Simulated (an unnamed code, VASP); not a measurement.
# CuO: VASP beside the unnamed code

Contents of INCAR:

```
SYSTEM = CuO
ALGO = Normal ; EDIFF = 1E-6
ENCUT = 820 ; GGA = PS
GGA_COMPAT = .False. ; ISIF = 2
ISMEAR = 0 ; LASPH = .True.
LCHARG = .False. ; LREAL = .False.
LWAVE = .False. ; NBANDS = 33
NELM = 120 ; PREC = Accurate
SIGMA = 0.1
```

File KPOINTS:

```
k-points
0
Gamma
  6 6 4
  0 0 0
```

File POSCAR:

```
CuO
1.0
    1.9909680000     -2.1535500000      0.0000000000
    1.9909680000      2.1535500000      0.0000000000
    0.0000000000      0.0000000000      5.1559280000
Cu O
2 2
Direct
    0.0000000000      0.5000000000      0.0000000000
    0.5000000000      0.0000000000      0.5000000000
    0.5000000000      0.5000000000      0.2500000000
    0.5000000000      0.5000000000      0.7500000000
```

Input for the unnamed code:

```yaml
crystal:
  lattice:
    - [1.990968, -2.15355, 0.0]
    - [1.990968, 2.15355, 0.0]
    - [0.0, 0.0, 5.155928]
  atoms:
    - { symbol: Cu, position: [0.0, 0.5, 0.0] }
    - { symbol: Cu, position: [0.5, 0.0, 0.5] }
    - { symbol: O, position: [0.5, 0.5, 0.25] }
    - { symbol: O, position: [0.5, 0.5, 0.75] }
basis:
  ecutwfc: 420
kpoints:
  mp_grid: { grid: [6, 6, 4] }
hamiltonian:
  xc: pbesol
scf:
  occupations: { method: gaussian, width: 0.1 }
output:
  forces: true
  stress: true
  eigenvalues: true
```

Alike in both runs: task single point; functional PBEsol; k mesh 6 × 6 × 4; occupations gaussian, width 0.1 eV; no spin polarisation.

```csv
,VASP,unnamed code
version,VASP 6.6.1,unnamed code
potentials or method,"VASP PAW PBE potentials, release 64 (Cu_sv_GW, O)","scalar-relativistic, plane waves, PAW"
plane-wave cutoff (eV),820,420
valence electrons in the cell,50,50
```

|  | VASP | unnamed code | unnamed code less VASP |
| --- | --- | --- | --- |
| gap on the k mesh at the Fermi level (eV) | none | none | - |
| pressure (GPa) | -6.9 | -6.1 | +0.78 |
| traceless stress, the component that is largest in VASP (GPa) | 1.41 | 1.44 | +0.032 |

VASP's potentials were made for PBE, not for PBEsol. A gap of «none» marks a metal or a gap that the smearing closes. With one functional, cell and mesh, what is left measures potentials, basis and numerics.

Time and hardware:

- unnamed code: 2.9 s of wall time on 1 thread of an Arm Neoverse V1, started by `dft run input.yaml --threads 1 --pin off --max-ram 2560MiB --backend cpu --events-out ev --progress --plain --runs-dir out`.

Each time is that of a single run on a host shared with other jobs, which can slow it. A time includes anything else that the run computed. The unnamed code was a development build.
